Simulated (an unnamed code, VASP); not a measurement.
Two plane-wave programs on Si

```
CELL_PARAMETERS angstrom
-2.82386 2.82386 1.91868
2.82386 -2.82386 1.91868
2.82386 2.82386 -1.91868
ATOMIC_POSITIONS crystal
Si 0.17873 0.17873 0.35746
Si 0.82127 0.82127 0.64254
Si 0.17873 0.82127 0.00000
Si 0.82127 0.17873 0.00000
```

Change from the starting cell: engineering shear strain xy +0.0000, equal normal strain along x and y -0.1500.

Alike in both runs: task single point; functional PBEsol; k mesh 10 × 10 × 10; occupations gaussian, width 0.03 eV; no spin polarisation.

```csv
,VASP,unnamed code
version,VASP 6.6.1,unnamed code
potentials or method,"VASP PAW PBE potentials, release 64 (Si)","scalar-relativistic, plane waves, PAW"
plane-wave cutoff (eV),520,420
valence electrons in the cell,16,16
```

```csv
,VASP,unnamed code,unnamed code less VASP
gap on the k mesh at the Fermi level (eV),none,none,-
pressure (GPa),55.2,55.1,-0.08
"traceless stress, the component that is largest in VASP (GPa)",-33.79,-33.84,-0.041
rms of the force components (eV/Å),3.684,3.690,+0.0065
```

VASP's potentials were made for PBE, not for PBEsol, and the unnamed code warns of the same on its side. Atom by atom the forces differ by 0.007 eV/Å (rms over components). A gap of «none» marks a metal or a gap that the smearing closes. Both programs put the cell under a high pressure, so it lies far from rest at this level. The functional is the same, so the differences come from potentials, cutoffs and numerics.

How long it took:

|  | VASP | unnamed code |
| --- | --- | --- |
| wall time | not given | 5.9 s |
| run on | 1 core | 1 thread |
| processor | AMD EPYC 9R45 (Zen 5) | Intel Xeon Platinum 8375C (Ice Lake) |
| launch command | `mpirun -np 1 vasp_std > vasp.out` | `dft run input.yaml --threads 1 --pin off --max-ram 2048MiB --backend cpu --events-out ev --progress --plain --runs-dir out` |

Each time is that of a single run on a host shared with other jobs, which can slow it. A run may also have computed things that aren't shown. The unnamed code was a development build. These times show the scale of the cost.
